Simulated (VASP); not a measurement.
# Ta2Al5 (P-6m2) in VASP: single point with PBE

Aim: the single point of Ta2Al5 with PBE.

All numbers are computed with VASP 6.6.1; they aren't measurements. Logs are shortened: lines on timing, memory, paths and dates and some standing lists are left out, and cuts for length are marked.

### Step 1. The cell of the first run

The structure is hexagonal, space group P-6m2 (No. 187). The conventional cell has a = 4.623 Å, b = 4.623 Å, c = 7.811 Å, α = 90.00°, β = 90.00°, γ = 120.00°. Within 3.4 Å of Ta (site symmetry 3m) lie 1 Ta at 2.59 Å and 9 Al at 2.67 to 2.98 Å. Al (site symmetry 3m) has 3 Ta at 2.67 Å and 7 Al at 2.88 to 3.03 Å within 3.5 Å. Within 3.4 Å of Al (site symmetry 3m) lie 5 Al at 2.58 to 2.92 Å and 3 Ta at 2.98 Å. Al (site symmetry -6m2) has 8 Al at 2.61 to 3.03 Å and 6 Ta at 2.97 Å within 3.4 Å.

The cell was generated, and may not be a known phase.

### Step 2. Single point, PBE

File INCAR:

```
ALGO = Normal ; EDIFF = 1E-6
ENCUT = 500 ; GGA = PE
GGA_COMPAT = False ; ISIF = 2
ISMEAR = 0 ; LASPH = True
LCHARG = False ; LREAL = False
LWAVE = False ; NBANDS = 28
NELM = 120 ; PREC = Accurate
SIGMA = 0.2
```

File KPOINTS:

```
k-points
0
Gamma
  5 5 2
```

File POSCAR:

```
Ta2Al5
1.0
    4.6229490427      0.0000000032      0.0000000000
   -2.3114745242      4.0035913098      0.0000000000
    0.0000000000      0.0000000000      7.8111097728
Ta Al
2 5
Direct
    0.3333333333      0.6666666667      0.8338926888
    0.3333333333      0.6666666667      0.1661073112
    0.6666666667      0.3333333333      0.1843337167
    0.6666666667      0.3333333333      0.8156662833
    0.0000000000      0.0000000000      0.3346659243
    0.0000000000      0.0000000000      0.6653340757
    0.0000000000      0.0000000000      0.0000000000
```

Potentials or basis: VASP PAW PBE potentials, release 64 (Ta_pv, Al).

Started as:

```console
> cat potpaw_PBE.64/Ta_pv/POTCAR potpaw_PBE.64/Al/POTCAR > POTCAR
> mpirun -np 1 vasp_std > vasp.out
```

OUTCAR:

```text
EDIFF = 1E-6
   ENCUT = 500
   GGA = PE
   ISIF = 2
   ISMEAR = 0
   LASPH = True
   LREAL = False
   NELM = 120
   PREC = Accurate

 ion  position               nearest neighbor table
   1  0.333  0.667  0.834-   2 2.59   4 2.67   4 2.67   4 2.67   7 2.97   7 2.97   7 2.97   6 2.98
                             6 2.98   6 2.98
   2  0.333  0.667  0.166-   1 2.59   3 2.67   3 2.67   3 2.67   7 2.97   7 2.97   7 2.97   5 2.98
                             5 2.98   5 2.98
   3  0.667  0.333  0.184-   2 2.67   2 2.67   2 2.67   4 2.88   5 2.92   5 2.92   5 2.92   7 3.03
                             7 3.03   7 3.03
   4  0.667  0.333  0.816-   1 2.67   1 2.67   1 2.67   3 2.88   6 2.92   6 2.92   6 2.92   7 3.03
                             7 3.03   7 3.03
   5  0.000  0.000  0.335-   6 2.58   7 2.61   3 2.92   3 2.92   3 2.92   2 2.98   2 2.98   2 2.98

   6  0.000  0.000  0.665-   5 2.58   7 2.61   4 2.92   4 2.92   4 2.92   1 2.98   1 2.98   1 2.98

   7  0.000  0.000  0.000-   5 2.61   6 2.61   1 2.97   2 2.97   1 2.97   2 2.97   1 2.97   2 2.97
                             3 3.03   4 3.03   3 3.03   4 3.03   3 3.03   4 3.03

  LATTYP: Found a hexagonal cell.
 ALAT       =     4.6229490427
 C/A-ratio  =     1.6896378698

  Lattice vectors:

 A1 = (   4.6229490427,   0.0000000032,   0.0000000000)
 A2 = (  -2.3114745242,   4.0035913098,   0.0000000000)
 A3 = (   0.0000000000,   0.0000000000,   7.8111097728)

Analysis of symmetry for initial positions (statically):
=====================================================================
 Subroutine PRICEL returns:
 Original cell was already a primitive cell.

 Routine SETGRP: Setting up the symmetry group for a
 hexagonal supercell.

 Subroutine GETGRP returns: Found 12 space group operations
 (whereof 12 operations were pure point group operations)
 out of a pool of 24 trial point group operations.

The static configuration has the point symmetry D_3h.

Analysis of symmetry for dynamics (positions and initial velocities):
=====================================================================
 Subroutine PRICEL returns:
 Original cell was already a primitive cell.

 Routine SETGRP: Setting up the symmetry group for a
 hexagonal supercell.

 Subroutine GETGRP returns: Found 12 space group operations
 (whereof 12 operations were pure point group operations)
 out of a pool of 24 trial point group operations.

The dynamic configuration has the point symmetry D_3h.

 Subroutine INISYM returns: Found 12 space group operations
 (whereof 12 operations are pure point group operations),
 and found     1 'primitive' translations

----------------------------------------------------------------------------------------

                                     Primitive cell

  volume of cell :     144.5711

  direct lattice vectors                    reciprocal lattice vectors
     4.622949043  0.000000003  0.000000000     0.216312140  0.124887872  0.000000000
    -2.311474524  4.003591310  0.000000000    -0.000000000  0.249775744  0.000000000
     0.000000000  0.000000000  7.811109773     0.000000000  0.000000000  0.128022782

  length of vectors
     4.622949043  4.622949043  7.811109773     0.249775744  0.249775744  0.128022782

  position of ions in fractional coordinates (direct lattice)
     0.333333333  0.666666667  0.833892689
     0.333333333  0.666666667  0.166107311
     0.666666667  0.333333333  0.184333717
     0.666666667  0.333333333  0.815666283
     0.000000000  0.000000000  0.334665924
     0.000000000  0.000000000  0.665334076
     0.000000000  0.000000000  0.000000000

  ion indices of the primitive-cell ions
   primitive index   ion index
                 1           1
                 2           2
                 3           3
                 4           4
                 5           5
                 6           6
                 7           7

----------------------------------------------------------------------------------------

 KPOINTS: k-points

Automatic generation of k-mesh.
 Grid dimensions read from file:
 generate k-points for:    5    5    2

 Generating k-lattice:

  Cartesian coordinates                     Fractional coordinates (reciprocal lattice)
     0.043262428  0.024977574  0.000000000     0.200000000 -0.000000000  0.000000000
    -0.000000000  0.049955149  0.000000000     0.000000000  0.200000000  0.000000000
     0.000000000  0.000000000  0.064011391     0.000000000  0.000000000  0.500000000

  Length of vectors
     0.049955149  0.049955149  0.064011391

  Shift w.r.t. Gamma in fractional coordinates (k-lattice)
     0.000000000  0.000000000  0.000000000

 Subroutine IBZKPT returns following result:
 ===========================================

 Found     10 irreducible k-points:

 Following reciprocal coordinates:
            Coordinates               Weight
  0.000000  0.000000  0.000000      1.000000
  0.200000  0.000000  0.000000      6.000000
  0.400000  0.000000  0.000000      6.000000
  0.200000  0.200000  0.000000      6.000000
  0.400000  0.200000  0.000000      6.000000
  0.000000  0.000000  0.500000      1.000000
  0.200000  0.000000  0.500000      6.000000
  0.400000  0.000000  0.500000      6.000000
  0.200000  0.200000  0.500000      6.000000
  0.400000  0.200000  0.500000      6.000000
   k-points           NKPTS =     10   k-points in BZ     NKDIM =     10   number of bands    NBANDS=     28
   number of dos      NEDOS =    301   number of ions     NIONS =      7
   total plane-waves  NPLWV =  77760
   dimension x,y,z NGX =    36 NGY =   36 NGZ =   60
   dimension x,y,z NGXF=    72 NGYF=   72 NGZF=  120
   ions per type =               2   5
   NGX,Y,Z   is equivalent  to a cutoff of  12.95, 12.95, 12.77 a.u.
   NGXF,Y,Z  is equivalent  to a cutoff of  25.89, 25.89, 25.54 a.u.
 SYSTEM =  unknown system
   PREC   = accura    normal or accurate (medium, high low for compatibility)
   ISTART =      0    job   : 0-new  1-cont  2-samecut
   ICHARG =      2    charge: 1-file 2-atom 10-const
   ISPIN  =      1    spin polarized calculation?
   LNONCOLLINEAR =      F non collinear calculations
   LSORBIT =      F    spin-orbit coupling
   LASPH  =      T    aspherical Exc in radial PAW
   ENCUT  =  500.0 eV  36.75 Ry    6.06 a.u.   8.43  8.43 14.24*2*pi/ulx,y,z
   NELM   =    120;   NELMIN=  2; NELMDL= -5     # of ELM steps
   EDIFF  = 0.1E-05   stopping-criterion for ELM
   LREAL  =      F    real-space projection
   EDIFFG = 0.1E-04   stopping-criterion for IOM
   NSW    =      0    number of steps for IOM
   IBRION =     -1    ionic relax: 0-MD 1-quasi-New 2-CG
   NFREE  =      0    steps in history (QN), initial steepest desc. (CG)
   ISIF   =      2    stress and relaxation
   ISYM   =      2    0-nonsym 1-usesym 2-fastsym
   POTIM  = 0.5000    time-step for ionic-motion
   TEBEG  =    0.0;   TEEND  =   0.0 temperature during run
   PSTRESS=    0.0 pullay stress
   NELECT =      37.0000    total number of electrons
   NUPDOWN=      -1.0000    fix difference up-down
   EMIN   =  10.00;   EMAX   =-10.00  energy-range for DOS
   EFERMI =   0.00;   METHOD = LEGACY
   ISMEAR =     0;   SIGMA  =   0.20  broadening in eV -4-tet -1-fermi 0-gaus
   EFERMI_NEDOS =   21; number of points for ismear=-14 and -15
   IALGO  =     38    algorithm
   IMIX   =      4    mixing-type and parameters
     AMIX     =   0.40;   BMIX     =  1.00
     AMIX_MAG =   1.60;   BMIX_MAG =  1.00
  volume/ion in A,a.u.               =      20.65       139.37
  Fermi-wavevector in a.u.,A,eV,Ry     =   1.039397  1.964176 14.699007  1.080347
  Thomas-Fermi vector in A             =   2.173926
   LORBIT       =      0    0 simple, 1 ext, 2 COOP (PROOUT), +10 PAW based schemes
   GGA     = PE    functional components
   LHFCALC =     F    Hartree Fock is set to
   AEXX    =    0.0000 exact exchange contribution
   IVDW    =     0    specifies the selected vdW correction
   LEPSILON=     F    determine dielectric tensor
   LRPA    =     F    only Hartree local field effects (RPA)
 non-spin polarized calculation
 Gauss-broadening in eV      SIGMA  =   0.20
  energy-cutoff  :      500.00
  volume of cell :      144.57
 maximum number of plane-waves:      3743
 NGX is ok and might be reduce to    36

 number of electron      37.0000003 magnetization

 Free energy of the ion-electron system (eV)
  ---------------------------------------------------
  ext. energy  EPLUGINS =         0.00000000
  ---------------------------------------------------
  free energy    TOTEN  =       -39.32243613 eV

  energy without entropy =      -39.19501777  energy(sigma->0) =      -39.25872695

 E-fermi :   5.1879     XC(G=0):  -9.8502

 val. band max:        5.1518655512   @ k =   0.2000   0.0000   0.5000
 cond. band min:       5.2239777544   @ k =   0.2000   0.2000   0.0000
 fundamental gap:      0.0721122031
 Fermi energy:         5.1879252552

 k-point     1 :       0.0000    0.0000    0.0000
  band No.  band energies     occupation
      1     -29.0622      2.00000
      2     -28.8263      2.00000
      3     -28.8263      2.00000
      4     -28.7168      2.00000
      5     -28.7168      2.00000
      6     -28.1840      2.00000
[... 20 lines left out ...]
     27       9.8898      0.00000
     28      10.3508      0.00000

 k-point     2 :       0.2000    0.0000    0.0000
  band No.  band energies     occupation
      1     -29.0618      2.00000
      2     -28.8295      2.00000
      3     -28.8270      2.00000
      4     -28.7194      2.00000
      5     -28.7174      2.00000
      6     -28.1838      2.00000
[... 20 lines left out ...]
     27       8.8608      0.00000
     28       9.4449      0.00000

 k-point     3 :       0.4000    0.0000    0.0000
  band No.  band energies     occupation
      1     -29.0612      2.00000
      2     -28.8347      2.00000
      3     -28.8282      2.00000
      4     -28.7236      2.00000
      5     -28.7184      2.00000
      6     -28.1835      2.00000
[... 182 lines left out ...]
      3     -28.8288      2.00000
      4     -28.7222      2.00000
      5     -28.7189      2.00000
      6     -28.1838      2.00000
[... 20 lines left out ...]
     27       8.9657      0.00000
     28       9.7606      0.00000

 k-point    10 :       0.4000    0.2000    0.5000
  band No.  band energies     occupation
      1     -29.0609      2.00000
      2     -28.8344      2.00000
      3     -28.8304      2.00000
      4     -28.7235      2.00000
      5     -28.7202      2.00000
      6     -28.1836      2.00000
[... 20 lines left out ...]
     27       8.8962      0.00000
     28       9.5085      0.00000

------------------------ aborting loop because EDIFF is reached ----------------------------------------

  FORCE on cell =-STRESS in cart. coord.  units (eV):
  Direction    XX          YY          ZZ          XY          YZ          ZX
  --------------------------------------------------------------------------------------
  -------------------------------------------------------------------------------------
  Total        0.0806553      0.0806553     -0.0595541     -0.0000000      0.0000000      0.0000000
  in kB        0.8938439      0.8938439     -0.6599954     -0.0000000      0.0000000      0.0000000
  external PRESSURE =       0.3758975 kB  Pullay stress =       0.0000000 kB

 VOLUME and BASIS-vectors are now :
 -----------------------------------------------------------------------------
  energy-cutoff  :      500.00
  volume of cell :      144.57
      direct lattice vectors                 reciprocal lattice vectors
     4.622949043  0.000000003  0.000000000     0.216312140  0.124887872  0.000000000
    -2.311474524  4.003591310  0.000000000    -0.000000000  0.249775744  0.000000000
     0.000000000  0.000000000  7.811109773     0.000000000  0.000000000  0.128022782

 POSITION                                       TOTAL-FORCE (eV/Angst)
 -----------------------------------------------------------------------------------
     -0.00000      2.66906      6.51363        -0.000000     -0.000000      0.035012
     -0.00000      2.66906      1.29748        -0.000000     -0.000000     -0.035012
      2.31147      1.33453      1.43985         0.000000      0.000000      0.044945
      2.31147      1.33453      6.37126         0.000000      0.000000     -0.044945
      0.00000      0.00000      2.61411         0.000000      0.000000      0.079416
      0.00000      0.00000      5.19700         0.000000      0.000000     -0.079416
      0.00000      0.00000      0.00000         0.000000      0.000000      0.000000
 -----------------------------------------------------------------------------------
    total drift:                                0.000000     -0.000000     -0.000000

  FREE ENERGIE OF THE ION-ELECTRON SYSTEM (eV)
  ---------------------------------------------------
  free  energy   TOTEN  =       -39.3224361275 eV

  energy  without entropy=      -39.1950177683  energy(sigma->0) =      -39.25872695
```

It took 44 s on 1 thread of Intel Xeon (Emerald Rapids), shared host; peak memory 0.26 GiB.

What came out:

```yaml
Free_energy: -39.3224 eV
Pressure: 0.0 GPa
Largest_force: 0.079 eV/Å
Band_gap_on_the_k_mesh: zero (an odd number of electrons rules out a gap without spin polarisation)
```

Forces in eV/Å, atoms in the order of the input:
```
Ta   0.000  0.000  0.035
Ta   0.000  0.000 -0.035
Al   0.000  0.000  0.045
Al   0.000  0.000 -0.045
Al   0.000  0.000  0.079
Al   0.000  0.000 -0.079
Al   0.000  0.000  0.000
```

Stress tensor (GPa, compression positive):
```
 0.09  0.00  0.00
 0.00  0.09  0.00
 0.00  0.00 -0.07
```

Levels at points of the mesh, in eV from the Fermi level:
```
           k point  band 14  band 15  band 16  band 17  band 18  band 19  band 20  band 21  band 22  band 23
(0.00, 0.00, 0.00)    -1.33    -1.14    -1.14    -0.96    -0.16     0.40     1.15     1.26     1.26     1.27
(0.00, 0.00, 0.50)    -2.09    -1.08    -1.08    -0.92    -0.83     0.57     0.79     0.79     1.73     1.73
```

Caveat: the k points lie up to 0.40 Å⁻¹ apart, too coarse for converged energies and pressures of a metal; spin-orbit coupling is left out, which moves the levels of the heavy elements.

The gap in the log of VASP goes by the Fermi energy; the results here count the filled bands.